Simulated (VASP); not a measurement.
Wanted: the native input for a VASP 6.6.1 run.

| Property | Result |
| --- | --- |
| Task | single point |
| Functional | PBE |
| Potentials or basis | VASP PAW PBE potentials, release 64 (Sn_d, Se) |
| Cutoff | 520 eV |
| k mesh | 12 × 12 × 1 |
| Occupations | fermi-dirac, width 0.02 eV |
| Spin | no spin polarisation |
| Dipole correction | yes |
| Further INCAR settings | ALGO = Normal; EDIFF = 1e-06; NBANDS = 20 |

The structure of SnSe2 lies in POSCAR:

```
SnSe2
1.0
    3.9118971866      0.0000000000      0.0000000000
   -1.9559485933      3.3878023406      0.0000000000
    0.0000000000      0.0000000000     30.0650267632
Sn Se
1 2
Direct
    0.0000000000      0.0000000000      0.2993511388
    0.3333333333      0.6666666667      0.3508675379
    0.6666666667      0.3333333333      0.2478347397
```

This cell differs from its parent crystal: strain +2.0%.

The input as run:

INCAR

```
PREC = Accurate
ENCUT = 520
EDIFF = 1E-6
ISMEAR = -1
SIGMA = 0.02
LREAL = False
LASPH = True
NELM = 80
ALGO = Normal
ISIF = 2
LWAVE = False
LCHARG = True
LDIPOL = True
IDIPOL = 3
DIPOL = 0.5 0.5 0.299
GGA = PE
LELF = True
LVHAR = True
LVACPOTAV = True
NBANDS = 20
```

KPOINTS

```
regular mesh
0
Gamma
  12 12 1
```

Potentials or basis: VASP PAW PBE potentials, release 64 (Sn_d, Se).

Command:

```console
$ cat potpaw_PBE.64/Sn_d/POTCAR potpaw_PBE.64/Se/POTCAR > POTCAR
$ mpirun -np 1 vasp_std > vasp.out
```

Results of the run:

```json
{"Largest force": "0.298 eV/Å", "Band gap on the k mesh": "0.91 eV (least direct gap 1.16 eV)"}
```

Caveat: the cell differs from its parent crystal (strain +2.0%); spin-orbit coupling is left out, which moves the levels of the heavy elements.

Run time: 5.1 min on 1 thread of Intel(R) Xeon(R) Platinum 8259CL CPU @ 2.50GHz (Skylake/Cascade Lake), with other jobs on the host, peak memory 0.55 GiB.
